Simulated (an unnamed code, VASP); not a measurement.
## Hf2ZrTe6: VASP beside the unnamed code

```
Zr Hf Te
1.0
     3.44743    1.99038    7.16031
    -3.44743    1.99038    7.16031
     0.00000   -3.98075    7.16031
Zr Hf Te
1 2 6
Direct
  0.00000 0.00000 0.00000
  0.33335 0.33335 0.33335
  0.66665 0.66665 0.66665
  0.08268 0.74730 0.41819
  0.41819 0.08268 0.74730
  0.74730 0.41819 0.08268
  0.91732 0.25270 0.58181
  0.25270 0.58181 0.91732
  0.58181 0.91732 0.25270
```

Alike in both runs: functional PBE; k mesh 6 × 6 × 6; occupations gaussian, width 0.1 eV; no spin polarisation.

The unnamed code relaxed the structure, and its values are those at the end. VASP's run is a single point on that final structure, the one shown.

|  | VASP | unnamed code |
| --- | --- | --- |
| version | VASP 6.6.1 | unnamed code |
| potentials or method | VASP PAW PBE potentials, release 64 (Zr_sv, Hf_pv, Te), cutoff 520 eV | scalar-relativistic, plane waves, PAW |
| valence electrons in the cell | 68 | 160 |

The unnamed code gave:

```
gap on the k mesh at the Fermi level (eV) : none
pressure (GPa)                            : 0.0
rms of the force components (eV/Å)        : 0.003
```

What did VASP give for the same quantities?

gap on the k mesh at the Fermi level (eV): none; pressure (GPa): -0.1; rms of the force components (eV/Å): 0.009.

A gap of «none» marks a metal or a gap that the smearing closes. VASP's potentials hold 68 valence electrons a cell and the unnamed code's 160, so a difference there can come from the potentials and not from the codes.

Spin-orbit coupling is off throughout.

Time and hardware:

- unnamed code: 12 min of wall time on 1 thread of an Intel Xeon at 2.5 GHz (Skylake/Cascade Lake), started by `dft run input.yaml --threads 1 --pin off --max-ram 2560MiB --backend cpu --events-out ev --progress --plain --runs-dir out`.

Each time is that of a single run on a shared host, so it is rough. The unnamed code's time covers its whole relaxation, of 5 steps. The unnamed code was a development build.
